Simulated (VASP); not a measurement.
Wanted: the native input for a VASP 6.6.1 run.

| Item | Value |
| --- | --- |
| Task | single point |
| Functional | PBE |
| Potentials or basis | VASP PAW PBE potentials, release 64 (La, Be) |
| Cutoff | 600 eV |
| k mesh | 7 × 7 × 7 |
| Occupations | gaussian, width 0.2 eV |
| Spin | no spin polarisation |
| Dipole correction | no |
| Further INCAR settings | ALGO = Normal; EDIFF = 1e-06; NBANDS = 14 |

The structure of LaBe2 lies in POSCAR:

```
LaBe2
1.0
   -2.8151784274      2.8151784274      2.0025865646
    2.8151784274     -2.8151784274      2.0025865646
    2.8151784274      2.8151784274     -2.0025865646
La Be
1 2
Direct
    0.0000000000      0.0000000000      0.0000000000
    0.7500000000      0.2500000000      0.5000000000
    0.2500000000      0.7500000000      0.5000000000
```

The cell was generated, and may not be a known phase.

These files were run (other wordings do the same):

INCAR

```
PREC = Accurate
ENCUT = 600
EDIFF = 1E-6
ISMEAR = 0
SIGMA = 0.2
LREAL = F
LASPH = T
NELM = 200
ALGO = Normal
ISIF = 2
LWAVE = F
LCHARG = T
GGA = PE
LELF = T
LVHAR = T
NBANDS = 14
GGA_COMPAT = F
LMAXMIX = 6
```

KPOINTS

```
regular mesh
0
Gamma
  7 7 7
```

Potentials or basis: VASP PAW PBE potentials, release 64 (La, Be).

Command:

```sh
$ cat potpaw_PBE.64/La/POTCAR potpaw_PBE.64/Be/POTCAR > POTCAR
$ mpirun -np 1 vasp_std > vasp.out
```

Results of the run:

```json
{
 "Pressure": "-0.3 GPa",
 "Band gap on the k mesh": "zero (an odd number of electrons rules out a gap without spin polarisation)"
}
```

Caveat: spin-orbit coupling is left out, which moves the levels of the heavy elements.

Run time: 42 s on 1 thread of Intel(R) Xeon(R) Processor (Emerald Rapids) (shared host), peak memory 0.24 GiB.
